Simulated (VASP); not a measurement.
# BaTiO3 (Pm-3m) in VASP: further runs

The runs below take BaTiO3 through electric field gradients, with PBE.

All numbers are computed with VASP 6.6.1; they aren't measurements. Logs are shortened: lines on timing, memory, paths and dates and some standing lists are left out, and cuts for length are marked.

## (1) The cell of the first run

Symmetry: Pm-3m, No. 221, cubic system. The conventional cell has a = 4.021 Å, b = 4.021 Å, c = 4.021 Å, α = 90.00°, β = 90.00°, γ = 90.00°. Ba (site symmetry m-3m) has 12 O at 2.84 Å and 8 Ti at 3.48 Å within 3.7 Å. Ti (site symmetry m-3m) has 6 O at 2.01 Å within 2.7 Å. Within 2.7 Å of O (site symmetry 4/mmm) lie 2 Ti at 2.01 Å.

## (2) Electric field gradients, PBE (13.00 Å³/atom)

File INCAR:

```
ALGO = Normal
EDIFF = 1E-8
ENCUT = 1000
GGA = PE
GGA_COMPAT = False
ISIF = 2
ISMEAR = -1
LASPH = True
LCHARG = False
LEFG = True
LREAL = False
LWAVE = False
NBANDS = 28
NELM = 120
PREC = Accurate
SIGMA = 0.05
```

File KPOINTS:

```
k-points
0
Gamma
  8 8 8
```

File POSCAR:

```
BaTiO3
1.0
    4.0206133868      0.0000000000      0.0000000000
    0.0000000000      4.0206133868      0.0000000000
    0.0000000000      0.0000000000      4.0206133868
Ba Ti O
1 1 3
Direct
    0.5000000000      0.5000000000      0.5000000000
    0.0000000000      0.0000000000      0.0000000000
    0.5000000000      0.0000000000      0.0000000000
    0.0000000000      0.5000000000      0.0000000000
    0.0000000000      0.0000000000      0.5000000000
```

Potentials or basis: VASP PAW PBE potentials, release 64 (Ba_sv, Ti_sv, O_h).

On the command line:

```sh
$ cat potpaw_PBE.64/Ba_sv/POTCAR potpaw_PBE.64/Ti_sv/POTCAR potpaw_PBE.64/O_h/POTCAR > POTCAR
$ mpirun -np 1 vasp_std > vasp.out
```

OUTCAR:

```text
EDIFF = 1E-8
   ENCUT = 1000
   GGA = PE
   ISIF = 2
   ISMEAR = -1
   LASPH = True
   LREAL = False
   NELM = 120
   PREC = Accurate

 ion  position               nearest neighbor table
   1  0.500  0.500  0.500-   3 2.84   4 2.84   5 2.84   3 2.84   4 2.84   3 2.84   5 2.84   3 2.84
                             4 2.84   5 2.84   4 2.84   5 2.84   2 3.48   2 3.48   2 3.48   2 3.48
   2  0.000  0.000  0.000-   3 2.01   4 2.01   5 2.01   5 2.01   4 2.01   3 2.01   1 3.48   1 3.48
                             1 3.48   1 3.48   1 3.48   1 3.48   1 3.48   1 3.48
   3  0.500  0.000  0.000-   2 2.01   2 2.01   1 2.84   1 2.84   1 2.84   1 2.84
   4  0.000  0.500  0.000-   2 2.01   2 2.01   1 2.84   1 2.84   1 2.84   1 2.84
   5  0.000  0.000  0.500-   2 2.01   2 2.01   1 2.84   1 2.84   1 2.84   1 2.84

  LATTYP: Found a simple cubic cell.
 ALAT       =     4.0206133868

  Lattice vectors:

 A1 = (   4.0206133868,   0.0000000000,   0.0000000000)
 A2 = (   0.0000000000,   4.0206133868,   0.0000000000)
 A3 = (   0.0000000000,   0.0000000000,   4.0206133868)

Analysis of symmetry for initial positions (statically):
=====================================================================
 Subroutine PRICEL returns:
 Original cell was already a primitive cell.

 Routine SETGRP: Setting up the symmetry group for a
 simple cubic supercell.

 Subroutine GETGRP returns: Found 48 space group operations
 (whereof 48 operations were pure point group operations)
 out of a pool of 48 trial point group operations.

The static configuration has the point symmetry O_h .

Analysis of symmetry for dynamics (positions and initial velocities):
=====================================================================
 Subroutine PRICEL returns:
 Original cell was already a primitive cell.

 Routine SETGRP: Setting up the symmetry group for a
 simple cubic supercell.

 Subroutine GETGRP returns: Found 48 space group operations
 (whereof 48 operations were pure point group operations)
 out of a pool of 48 trial point group operations.

The dynamic configuration has the point symmetry O_h .

 Subroutine INISYM returns: Found 48 space group operations
 (whereof 48 operations are pure point group operations),
 and found     1 'primitive' translations

[... 147 lines left out ...]

 E-fermi :   4.9583     XC(G=0): -11.1925

 val. band max:        4.0809580572   @ k =   0.5000   0.5000   0.5000
 cond. band min:       5.8034355005   @ k =   0.0000   0.0000   0.0000
 fundamental gap:      1.7224774433
 Fermi energy:         4.9583404628

 k-point     1 :       0.0000    0.0000    0.0000
  band No.  band energies     occupation
      1     -52.6106      2.00000
      2     -28.8141      2.00000
      3     -28.8141      2.00000
      4     -28.8141      2.00000
      5     -20.7595      2.00000
      6     -12.7778      2.00000
[... 733 lines left out ...]
     27      12.2090      0.00000
     28      13.0020      0.00000

 [... further k-points ...]
[... 5 lines left out ...]
  --------------------------------------------------------------------------------------
  -------------------------------------------------------------------------------------
  Total        0.6620686      0.6620686      0.6620686      0.0000000      0.0000000      0.0000000
  in kB       16.3206202     16.3206202     16.3206202      0.0000000      0.0000000      0.0000000
  external PRESSURE =      16.3206202 kB  Pullay stress =       0.0000000 kB

 VOLUME and BASIS-vectors are now :
 -----------------------------------------------------------------------------
  energy-cutoff  :     1000.00
  volume of cell :       64.99
      direct lattice vectors                 reciprocal lattice vectors
     4.020613387  0.000000000  0.000000000     0.248718269  0.000000000  0.000000000
     0.000000000  4.020613387  0.000000000     0.000000000  0.248718269  0.000000000
     0.000000000  0.000000000  4.020613387     0.000000000  0.000000000  0.248718269

 POSITION                                       TOTAL-FORCE (eV/Angst)
 -----------------------------------------------------------------------------------
      2.01031      2.01031      2.01031         0.000000      0.000000      0.000000
      0.00000      0.00000      0.00000         0.000000      0.000000      0.000000
      2.01031      0.00000      0.00000         0.000000      0.000000      0.000000
      0.00000      2.01031      0.00000         0.000000      0.000000      0.000000
      0.00000      0.00000      2.01031         0.000000      0.000000      0.000000
 -----------------------------------------------------------------------------------
    total drift:                                0.000000      0.000000     -0.000000

  FREE ENERGIE OF THE ION-ELECTRON SYSTEM (eV)
  ---------------------------------------------------
  free  energy   TOTEN  =       -40.0079663044 eV

  energy  without entropy=      -40.0079663014  energy(sigma->0) =      -40.00796630

 Electric field gradients (V/A^2)
---------------------------------------------------------------------
 ion       V_xx      V_yy      V_zz      V_xy      V_xz      V_yz
---------------------------------------------------------------------
   1       0.000     0.000    -0.000     0.000     0.000    -0.000
   2       0.000     0.000     0.000    -0.000     0.000     0.000
   3      26.129   -13.065   -13.065    -0.000     0.000    -0.000
   4     -13.065    26.129   -13.065     0.000     0.000     0.000
   5     -13.065   -13.065    26.129    -0.000     0.000     0.000
---------------------------------------------------------------------

 Electric field gradients after diagonalization (V/A^2)
 (convention: |V_zz| > |V_xx| > |V_yy|)
----------------------------------------------------------------------
 ion       V_xx      V_yy      V_zz     asymmetry (V_yy - V_xx)/ V_zz
----------------------------------------------------------------------
   1       0.000     0.000    -0.000       0.059
   2       0.000     0.000     0.000      -0.181
   3     -13.065   -13.065    26.129       0.000
   4     -13.065   -13.065    26.129       0.000
   5     -13.065   -13.065    26.129       0.000
----------------------------------------------------------------------

           NMR quadrupolar parameters

 Cq : quadrupolar parameter    Cq=e*Q*V_zz/h
 eta: asymmetry parameters     (V_yy - V_xx)/ V_zz
 Q  : nuclear electric quadrupole moment in mb (millibarn)
----------------------------------------------------------------------
 ion       Cq(MHz)       eta       Q (mb)
----------------------------------------------------------------------
   1      -0.000       0.059       1.000
   2       0.000      -0.181       1.000
   3       0.063       0.000       1.000
   4       0.063       0.000       1.000
   5       0.063       0.000       1.000
----------------------------------------------------------------------
```

Wall time 3 min (1 thread of Intel Xeon Platinum 8259CL at 2.50GHz (Skylake/Cascade Lake), shared host); peak memory 0.38 GiB.

Results:

```yaml
Free_energy: -40.0080 eV
Pressure: 1.6 GPa
Band_gap_on_the_k_mesh: 1.72 eV (least direct gap 1.88 eV)
Largest_electric_field_gradient_by_atom: Ba +0.0; Ti +0.0; O +26.1 V/Å²
```

Levels at points of the mesh, in eV from the valence-band top:
```tsv
k point	band 16	band 17	band 18	band 19	band 20	band 21	band 22	band 23	band 24	band 25
(0.00, 0.00, 0.00)	-1.07	-1.07	-0.16	-0.16	-0.16	1.72	1.72	1.72	3.81	3.81
(0.50, 0.00, 0.00)	-1.88	-1.81	-1.81	-0.71	-0.71	1.88	3.42	3.42	3.82	5.80
(0.50, 0.50, 0.00)	-2.64	-1.72	-0.88	-0.88	-0.09	3.43	3.43	3.84	4.65	7.53
(0.50, 0.50, 0.50)	-2.41	-2.41	0.00	0.00	0.00	4.08	4.08	4.08	6.67	6.67
```

Electric field gradients, principal values (V/Å²):
| atom | least | middle | greatest (by size) |
| --- | --- | --- | --- |
| 1 Ba | 0.000 | 0.000 | 0.000 |
| 2 Ti | 0.000 | 0.000 | 0.000 |
| 3 O | -13.065 | -13.065 | 26.129 |
| 4 O | -13.065 | -13.065 | 26.129 |
| 5 O | -13.065 | -13.065 | 26.129 |

Caveat: without QUAD_EFG the Cq values of the log hold for a quadrupole moment of 1 mb, not for the nuclei; spin-orbit coupling is left out, which moves the levels of the heavy elements.

## (3) Electric field gradients, PBE

This run uses another cell than the first one, of 12.87 Å³/atom.

File INCAR:

```
PREC = Accurate
ENCUT = 1000
EDIFF = 1E-8
ISMEAR = -1
SIGMA = 0.05
LREAL = F
LASPH = T
NELM = 120
ALGO = Normal
ISIF = 2
LWAVE = F
LCHARG = F
GGA = PE
LEFG = T
NBANDS = 28
GGA_COMPAT = F
```

File KPOINTS:

```
Automatic mesh
0
Gamma
  8 8 8
```

POSCAR, as its differences from that of step 2:

```diff
@@ -2,5 +2,5 @@
 1.0
-    4.0206133868      0.0000000000      0.0000000000
-    0.0000000000      4.0206133868      0.0000000000
-    0.0000000000      0.0000000000      4.0206133868
+    4.0073000000      0.0000000000      0.0000000000
+    0.0000000000      4.0073000000      0.0000000000
+    0.0000000000      0.0000000000      4.0073000000
 Ba Ti O
```

Potentials or basis: VASP PAW PBE potentials, release 64 (Ba_sv, Ti_sv, O_h).

On the command line:

```sh
$ cat potpaw_PBE.64/Ba_sv/POTCAR potpaw_PBE.64/Ti_sv/POTCAR potpaw_PBE.64/O_h/POTCAR > POTCAR
$ mpirun -np 1 vasp_std > vasp.out
```

OUTCAR:

```text
PREC = Accurate
   ENCUT = 1000
   EDIFF = 1E-8
   ISMEAR = -1
   LREAL = F
   LASPH = T
   NELM = 120
   ISIF = 2
   GGA = PE

 ion  position               nearest neighbor table
   1  0.500  0.500  0.500-   3 2.83   4 2.83   5 2.83   3 2.83   4 2.83   3 2.83   5 2.83   3 2.83
                             4 2.83   5 2.83   4 2.83   5 2.83   2 3.47   2 3.47   2 3.47   2 3.47
   2  0.000  0.000  0.000-   3 2.00   4 2.00   5 2.00   5 2.00   4 2.00   3 2.00   1 3.47   1 3.47
                             1 3.47   1 3.47   1 3.47   1 3.47   1 3.47   1 3.47
   3  0.500  0.000  0.000-   2 2.00   2 2.00   1 2.83   1 2.83   1 2.83   1 2.83
   4  0.000  0.500  0.000-   2 2.00   2 2.00   1 2.83   1 2.83   1 2.83   1 2.83
   5  0.000  0.000  0.500-   2 2.00   2 2.00   1 2.83   1 2.83   1 2.83   1 2.83

  LATTYP: Found a simple cubic cell.
 ALAT       =     4.0073000000

  Lattice vectors:

 A1 = (   4.0073000000,   0.0000000000,   0.0000000000)
 A2 = (   0.0000000000,   4.0073000000,   0.0000000000)
 A3 = (   0.0000000000,   0.0000000000,   4.0073000000)

Analysis of symmetry for initial positions (statically):
=====================================================================
 Subroutine PRICEL returns:
 Original cell was already a primitive cell.

[... 954 lines left out ...]
 -----------------------------------------------------------------------------------
    total drift:                                0.000000      0.000000     -0.000000

  FREE ENERGIE OF THE ION-ELECTRON SYSTEM (eV)
  ---------------------------------------------------
  free  energy   TOTEN  =       -39.9979605740 eV

  energy  without entropy=      -39.9979605715  energy(sigma->0) =      -39.99796057

 Electric field gradients (V/A^2)
---------------------------------------------------------------------
 ion       V_xx      V_yy      V_zz      V_xy      V_xz      V_yz
---------------------------------------------------------------------
   1       0.000    -0.000     0.000     0.000    -0.000     0.000
   2      -0.000     0.000    -0.000     0.000    -0.000    -0.000
   3      25.266   -12.633   -12.633    -0.000     0.000     0.000
   4     -12.633    25.266   -12.633    -0.000     0.000    -0.000
   5     -12.633   -12.633    25.266     0.000    -0.000    -0.000
---------------------------------------------------------------------

 Electric field gradients after diagonalization (V/A^2)
 (convention: |V_zz| > |V_xx| > |V_yy|)
----------------------------------------------------------------------
 ion       V_xx      V_yy      V_zz     asymmetry (V_yy - V_xx)/ V_zz
----------------------------------------------------------------------
   1       0.000     0.000    -0.000       0.412
   2      -0.000     0.000    -0.000      -0.238
   3     -12.633   -12.633    25.266       0.000
   4     -12.633   -12.633    25.266       0.000
   5     -12.633   -12.633    25.266       0.000
----------------------------------------------------------------------

           NMR quadrupolar parameters

 Cq : quadrupolar parameter    Cq=e*Q*V_zz/h
 eta: asymmetry parameters     (V_yy - V_xx)/ V_zz
 Q  : nuclear electric quadrupole moment in mb (millibarn)
----------------------------------------------------------------------
 ion       Cq(MHz)       eta       Q (mb)
----------------------------------------------------------------------
   1      -0.000       0.412       1.000
   2      -0.000      -0.238       1.000
   3       0.061       0.000       1.000
   4       0.061       0.000       1.000
   5       0.061       0.000       1.000
----------------------------------------------------------------------
```

OSZICAR:

```text
N       E                     dE             d eps       ncg     rms          rms(c)
DAV:   1     0.604438555204E+03    0.60444E+03   -0.29775E+04  1960   0.248E+03
DAV:   2     0.595746395882E+02   -0.54486E+03   -0.51861E+03  2064   0.551E+02
DAV:   3    -0.444363937477E+02   -0.10401E+03   -0.98706E+02  2720   0.195E+02
DAV:   4    -0.507599595428E+02   -0.63236E+01   -0.63004E+01  2564   0.478E+01
[... 10 lines left out ...]
DAV:  15    -0.399979606681E+02   -0.18697E-05   -0.16672E-05  2540   0.317E-02    0.520E-03
DAV:  16    -0.399979606892E+02   -0.21013E-07   -0.96893E-07  2724   0.832E-03    0.345E-03
DAV:  17    -0.399979605957E+02    0.93447E-07   -0.22757E-07  2656   0.437E-03    0.173E-03
DAV:  18    -0.399979605776E+02    0.18074E-07   -0.21958E-07  2788   0.335E-03    0.531E-04
DAV:  19    -0.399979605740E+02    0.36184E-08   -0.93178E-09  1372   0.781E-04
   1 F= -.39997961E+02 E0= -.39997961E+02  d E =-.247350E-08
```

Run time: 3.9 min. Hardware: 1 thread of Intel Xeon Platinum 8259CL at 2.50GHz (Skylake/Cascade Lake), shared host; peak memory 0.37 GiB.

Results:

* Free energy: -39.9980 eV
* Pressure: 3.3 GPa
* Band gap on the k mesh: 1.74 eV (least direct gap 1.89 eV)
* Largest electric field gradient by atom: Ba +0.0; Ti -0.0; O +25.3 V/Å²

Levels at points of the mesh, in eV from the valence-band top:
| k point | band 16 | band 17 | band 18 | band 19 | band 20 | band 21 | band 22 | band 23 | band 24 | band 25 |
| --- | --- | --- | --- | --- | --- | --- | --- | --- | --- | --- |
| (0.00, 0.00, 0.00) | -1.08 | -1.08 | -0.15 | -0.15 | -0.15 | 1.74 | 1.74 | 1.74 | 3.88 | 3.88 |
| (0.50, 0.00, 0.00) | -1.91 | -1.82 | -1.82 | -0.71 | -0.71 | 1.90 | 3.47 | 3.47 | 3.89 | 5.89 |
| (0.50, 0.50, 0.00) | -2.68 | -1.72 | -0.87 | -0.87 | -0.09 | 3.48 | 3.48 | 3.89 | 4.73 | 7.63 |
| (0.50, 0.50, 0.50) | -2.41 | -2.41 | 0.00 | 0.00 | 0.00 | 4.14 | 4.14 | 4.14 | 6.71 | 6.71 |

Electric field gradients, principal values (V/Å²):
```csv
atom,least,middle,greatest (by size)
1 Ba,0.000,0.000,0.000
2 Ti,0.000,0.000,0.000
3 O,-12.633,-12.633,25.266
4 O,-12.633,-12.633,25.266
5 O,-12.633,-12.633,25.266
```

Caveat: the cell stands under pressure; without QUAD_EFG the Cq values of the log hold for a quadrupole moment of 1 mb, not for the nuclei; spin-orbit coupling is left out, which moves the levels of the heavy elements. A k mesh can miss the band edges.
